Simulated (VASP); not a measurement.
The system is FeO.

```xyz
2
Lattice="1.5177 0.8762 2.5158 -1.5177 0.8762 2.5158 0.0000 -1.7525 2.5158" Properties=species:S:1:pos:R:3 pbc="T T T"
Fe    0.0000    0.0000    0.0000
O     0.0000    0.0000    3.7737
```

Base run:

| Property | Result |
| --- | --- |
| Program | VASP 6.6.1 |
| Functional | PBEsol |
| Potentials or basis | VASP PAW PBE potentials, release 64 (Fe, O) |
| Cutoff | 600 eV |
| k mesh | 8 × 8 × 8 |
| Occupations | gaussian, width 0.05 eV |
| Spin | collinear spin, ferromagnetic start |
| Starting moments | [3.64, -0.01] μB |
| Fixed moment | 3.6 μB |
| Hubbard terms | Fe d U = 7.0 eV |

Its results: pressure -7.8 GPa; net moment 3.60 μB per cell; site moments Fe +3.68; O -0.02 μB.

Task: The run is repeated on the same cell with these changes: fixed moment from 3.6 μB to none; moments at the start from [3.64, -0.01] to [4.0, 0.0]. What comes out?

Result: Pressure -10.6 GPa; net moment 4.00 μB per cell; site moments Fe +3.96; O +0.14 μB.

Caveats: the cell stands under tension; the PAW data sets were made with another functional, which shifts forces and pressure a little; a cell with one magnetic atom can't hold antiferromagnetic order, which such compounds often take; the total moment is fixed, so each spin has its own Fermi level and the state may be an excited one (at least some runs).

Of two timed runs behind this (PBEsol+U single point; inputs of 2 atoms), the shorter needed 44 s of wall time and the longer 47 s, on one MPI rank of Intel Xeon 8481C. Launch command: `mpirun -np 1 vasp_std > vasp.out`. The hosts were shared with other jobs.
